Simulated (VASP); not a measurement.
Wanted: the native input for a VASP 6.6.1 run.

```
Task                   : single point
Functional             : PBE
Potentials or basis    : VASP PAW PBE potentials, release 64 (Zr_sv, Si, C)
Cutoff                 : 520 eV
k mesh                 : 10 × 10 × 8
Occupations            : gaussian, width 0.1 eV
Spin                   : no spin polarisation
Dipole correction      : no
Further INCAR settings : ALGO = Normal; EDIFF = 1e-06; NBANDS = 26
```

The structure of Zr2Si2C lies in POSCAR:

```
Zr2Si2C
1.0
    3.6786645326      0.0000000000      0.0000000000
    0.0000000000      3.6786645326      0.0000000000
    0.0000000000      0.0000000000      5.6384078729
Zr Si C
2 2 1
Direct
    0.0000000000      0.5000000000      0.8256011628
    0.5000000000      0.0000000000      0.1743988372
    0.0000000000      0.5000000000      0.3167321752
    0.5000000000      0.0000000000      0.6832678248
    0.0000000000      0.0000000000      0.5000000000
```

The cell was generated, and may not be a known phase.

One way to write it, as run:

INCAR

```
SYSTEM = Zr2Si2C
ALGO = Normal
EDIFF = 1E-6
ENCUT = 520
GGA = PE
ISIF = 2
ISMEAR = 0
LASPH = .True.
LCHARG = .True.
LELF = .True.
LREAL = .False.
LVHAR = .True.
LWAVE = .False.
NBANDS = 26
NELM = 60
PREC = Accurate
SIGMA = 0.1
```

KPOINTS

```
k-points
0
Gamma
  10 10 8
  0 0 0
```

Potentials or basis: VASP PAW PBE potentials, release 64 (Zr_sv, Si, C).

Command:

```bash
$ cat potpaw_PBE.64/Zr_sv/POTCAR potpaw_PBE.64/Si/POTCAR potpaw_PBE.64/C/POTCAR > POTCAR
$ mpirun -np 1 vasp_std > vasp.out
```

It gave:

```json
{"Pressure": "0.1 GPa", "Largest force": "0.004 eV/Å", "Band gap on the k mesh": "zero (bands 18 and 19 overlap by 1.19 eV)"}
```

Run time: 69 s on 1 thread of Intel(R) Xeon(R) 6975P-C (Granite Rapids), with other jobs on the host, peak memory 0.31 GiB.
